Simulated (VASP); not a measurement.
# Ga2O3 (R-3c) in VASP: electric field gradients with PBE

Aim: the electric field gradients of Ga2O3 with PBE.

All numbers are computed with VASP 6.6.1; they aren't measurements. Logs are shortened: lines on timing, memory, paths and dates and some standing lists are left out, and cuts for length are marked.

### Step 1. The cell of the first run

The structure is trigonal, space group R-3c (No. 167). The conventional cell has a = 5.058 Å, b = 5.058 Å, c = 13.623 Å, α = 90.00°, β = 90.00°, γ = 120.00°. Within 2.6 Å of Ga (site symmetry 3) lie 6 O at 1.95 to 2.10 Å. Within 2.9 Å of O (site symmetry 2) lie 4 Ga at 1.95 to 2.10 Å and 8 O at 2.66 to 2.88 Å.

### Step 2. Electric field gradients, PBE

The input, INCAR:

```
PREC = Accurate
ENCUT = 520
EDIFF = 1E-8
ISMEAR = 0
SIGMA = 0.01
LREAL = F
LASPH = T
NELM = 120
ALGO = Normal
ISIF = 2
LWAVE = F
LCHARG = F
GGA = PE
LEFG = T
NBANDS = 55
GGA_COMPAT = F
```

The input, KPOINTS:

```
Automatic mesh
0
Gamma
  9 9 9
```

The input, POSCAR:

```
Ga2O3
1.0
    2.5288791354      1.4600490496      4.5410745819
   -2.5288791354      1.4600490496      4.5410745819
    0.0000000000     -2.9200980992      4.5410745819
Ga O
4 6
Direct
    0.3558426240      0.3558426240      0.3558426240
    0.1441573760      0.1441573760      0.1441573760
    0.6441573760      0.6441573760      0.6441573760
    0.8558426240      0.8558426240      0.8558426240
    0.5531295806      0.9468704194      0.2500000000
    0.2500000000      0.5531295806      0.9468704194
    0.9468704194      0.2500000000      0.5531295806
    0.4468704194      0.0531295806      0.7500000000
    0.7500000000      0.4468704194      0.0531295806
    0.0531295806      0.7500000000      0.4468704194
```

Potentials or basis: VASP PAW PBE potentials, release 64 (Ga_d, O).

Launch:

```bash
cat potpaw_PBE.64/Ga_d/POTCAR potpaw_PBE.64/O/POTCAR > POTCAR
mpirun -np 1 vasp_std > vasp.out
```

OUTCAR:

```text
PREC = Accurate
   ENCUT = 520
   EDIFF = 1E-8
   ISMEAR = 0
   LREAL = F
   LASPH = T
   NELM = 120
   ISIF = 2
   GGA = PE

 ion  position               nearest neighbor table
   1  0.356  0.356  0.356-  10 1.95   8 1.95   9 1.95   5 2.10   7 2.10   6 2.10   2 2.88
   2  0.144  0.144  0.144-   9 1.95   8 1.95  10 1.95   5 2.10   6 2.10   7 2.10   1 2.88
   3  0.644  0.644  0.644-   7 1.95   5 1.95   6 1.95   8 2.10  10 2.10   9 2.10   4 2.88
   4  0.856  0.856  0.856-   6 1.95   5 1.95   7 1.95   8 2.10   9 2.10  10 2.10   3 2.88
   5  0.553  0.947  0.250-   3 1.95   4 1.95   1 2.10   2 2.10
   6  0.250  0.553  0.947-   4 1.95   3 1.95   2 2.10   1 2.10
   7  0.947  0.250  0.553-   3 1.95   4 1.95   1 2.10   2 2.10
   8  0.447  0.053  0.750-   1 1.95   2 1.95   3 2.10   4 2.10
   9  0.750  0.447  0.053-   2 1.95   1 1.95   4 2.10   3 2.10
  10  0.053  0.750  0.447-   1 1.95   2 1.95   3 2.10   4 2.10

  LATTYP: Found a trigonal (rhomboedric) cell.
 ALAT       =     5.3989194537
 COS(alpha) =     0.5611941128

  Lattice vectors:

 A1 = (   2.5288791354,   1.4600490496,   4.5410745819)
 A2 = (  -2.5288791354,   1.4600490496,   4.5410745819)
 A3 = (   0.0000000000,  -2.9200980992,   4.5410745819)

Analysis of symmetry for initial positions (statically):
=====================================================================
 Subroutine PRICEL returns:
 Original cell was already a primitive cell.

 Routine SETGRP: Setting up the symmetry group for a
 trigonal (rhombohedral) supercell.

 Subroutine GETGRP returns: Found 12 space group operations
 (whereof  6 operations were pure point group operations)
 out of a pool of 12 trial point group operations.

The static configuration has the point symmetry S_6 .
 The point group associated with its full space group is D_3d.

Analysis of symmetry for dynamics (positions and initial velocities):
=====================================================================
 Subroutine PRICEL returns:
 Original cell was already a primitive cell.

 Routine SETGRP: Setting up the symmetry group for a
 trigonal (rhombohedral) supercell.

 Subroutine GETGRP returns: Found 12 space group operations
 (whereof  6 operations were pure point group operations)
 out of a pool of 12 trial point group operations.

The dynamic configuration has the point symmetry S_6 .
[... 1571 lines left out ...]
  Total        0.6005121      0.6005121      0.5190456      0.0000000     -0.0000000     -0.0000000
  in kB        9.5637212      9.5637212      8.2662908      0.0000000     -0.0000000     -0.0000000
  external PRESSURE =       9.1312444 kB  Pullay stress =       0.0000000 kB

 VOLUME and BASIS-vectors are now :
 -----------------------------------------------------------------------------
  energy-cutoff  :      520.00
  volume of cell :      100.60
      direct lattice vectors                 reciprocal lattice vectors
     2.528879135  1.460049050  4.541074582     0.197716053  0.114151416  0.073404065
    -2.528879135  1.460049050  4.541074582    -0.197716053  0.114151416  0.073404065
     0.000000000 -2.920098099  4.541074582     0.000000000 -0.228302832  0.073404065

 POSITION                                       TOTAL-FORCE (eV/Angst)
 -----------------------------------------------------------------------------------
      0.00000      0.00000      4.84772         0.000000      0.000000      0.011088
      0.00000      0.00000      1.96389         0.000000      0.000000     -0.011088
      0.00000      0.00000      8.77550         0.000000     -0.000000     -0.011088
      0.00000      0.00000     11.65934         0.000000     -0.000000      0.011088
     -0.99572      1.46005      7.94688        -0.001167      0.000000     -0.000000
     -0.76658     -1.59235      7.94688         0.000584     -0.001011      0.000000
      1.76230      0.13230      7.94688         0.000584      0.001011      0.000000
      0.99572     -1.46005      5.67634         0.001167      0.000000      0.000000
      0.76658      1.59235      5.67634        -0.000584      0.001011      0.000000
     -1.76230     -0.13230      5.67634        -0.000584     -0.001011      0.000000
 -----------------------------------------------------------------------------------
    total drift:                               -0.000000      0.000000      0.000000

  FREE ENERGIE OF THE ION-ELECTRON SYSTEM (eV)
  ---------------------------------------------------
  free  energy   TOTEN  =       -59.3932311189 eV

  energy  without entropy=      -59.3932311189  energy(sigma->0) =      -59.39323112

 Electric field gradients (V/A^2)
---------------------------------------------------------------------
 ion       V_xx      V_yy      V_zz      V_xy      V_xz      V_yz
---------------------------------------------------------------------
   1     -11.680   -11.680    23.359     0.000    -0.000    -0.000
   2     -11.680   -11.680    23.359     0.000     0.000    -0.000
   3     -11.680   -11.680    23.359     0.000    -0.000    -0.000
   4     -11.680   -11.680    23.359    -0.000     0.000    -0.000
   5      10.604     4.957   -15.561     0.000    -0.000   -47.828
   6       6.369     9.193   -15.561    -2.445    41.421    23.914
   7       6.369     9.193   -15.561     2.445   -41.421    23.914
   8      10.604     4.957   -15.561     0.000    -0.000   -47.828
   9       6.369     9.193   -15.561    -2.445    41.421    23.914
  10       6.369     9.193   -15.561     2.445   -41.421    23.914
---------------------------------------------------------------------

 Electric field gradients after diagonalization (V/A^2)
 (convention: |V_zz| > |V_xx| > |V_yy|)
----------------------------------------------------------------------
 ion       V_xx      V_yy      V_zz     asymmetry (V_yy - V_xx)/ V_zz
----------------------------------------------------------------------
   1     -11.680   -11.680    23.359       0.000
   2     -11.680   -11.680    23.359       0.000
   3     -11.680   -11.680    23.359       0.000
   4     -11.680   -11.680    23.359       0.000
   5      43.614    10.604   -54.219       0.609
   6      43.614    10.604   -54.219       0.609
   7      43.614    10.604   -54.219       0.609
   8      43.614    10.604   -54.219       0.609
   9      43.614    10.604   -54.219       0.609
  10      43.614    10.604   -54.219       0.609
----------------------------------------------------------------------

           NMR quadrupolar parameters

 Cq : quadrupolar parameter    Cq=e*Q*V_zz/h
 eta: asymmetry parameters     (V_yy - V_xx)/ V_zz
 Q  : nuclear electric quadrupole moment in mb (millibarn)
----------------------------------------------------------------------
 ion       Cq(MHz)       eta       Q (mb)
----------------------------------------------------------------------
   1       0.056       0.000       1.000
   2       0.056       0.000       1.000
   3       0.056       0.000       1.000
   4       0.056       0.000       1.000
   5      -0.131       0.609       1.000
   6      -0.131       0.609       1.000
   7      -0.131       0.609       1.000
   8      -0.131       0.609       1.000
   9      -0.131       0.609       1.000
  10      -0.131       0.609       1.000
----------------------------------------------------------------------
```

Run time: 12 min. Hardware: 1 thread of Intel Xeon 8259CL, shared host; peak memory 0.48 GiB.

What came out:

| Item | Value |
| --- | --- |
| Free energy | -59.3932 eV |
| Pressure | 0.9 GPa |
| Largest force | 0.011 eV/Å |
| Band gap on the k mesh | 2.41 eV (least direct gap 2.62 eV) |
| Largest electric field gradient by atom | Ga +23.4; O -54.2 V/Å² |

Forces on the atoms (eV/Å):
```
Ga   0.000  0.000  0.011
Ga   0.000  0.000 -0.011
Ga   0.000  0.000 -0.011
Ga   0.000  0.000  0.011
O   -0.001  0.000  0.000
O    0.001 -0.001  0.000
O    0.001  0.001  0.000
O    0.001  0.000  0.000
O   -0.001  0.001  0.000
O   -0.001 -0.001  0.000
```

Electric field gradients, principal values (V/Å²):
```csv
atom,least,middle,greatest (by size)
1 Ga,-11.680,-11.680,23.359
2 Ga,-11.680,-11.680,23.359
3 Ga,-11.680,-11.680,23.359
4 Ga,-11.680,-11.680,23.359
5 O,10.604,43.614,-54.219
6 O,10.604,43.614,-54.219
7 O,10.604,43.614,-54.219
8 O,10.604,43.614,-54.219
9 O,10.604,43.614,-54.219
10 O,10.604,43.614,-54.219
```

Caveat: without QUAD_EFG the Cq values of the log hold for a quadrupole moment of 1 mb, not for the nuclei. A k mesh can miss the band edges.
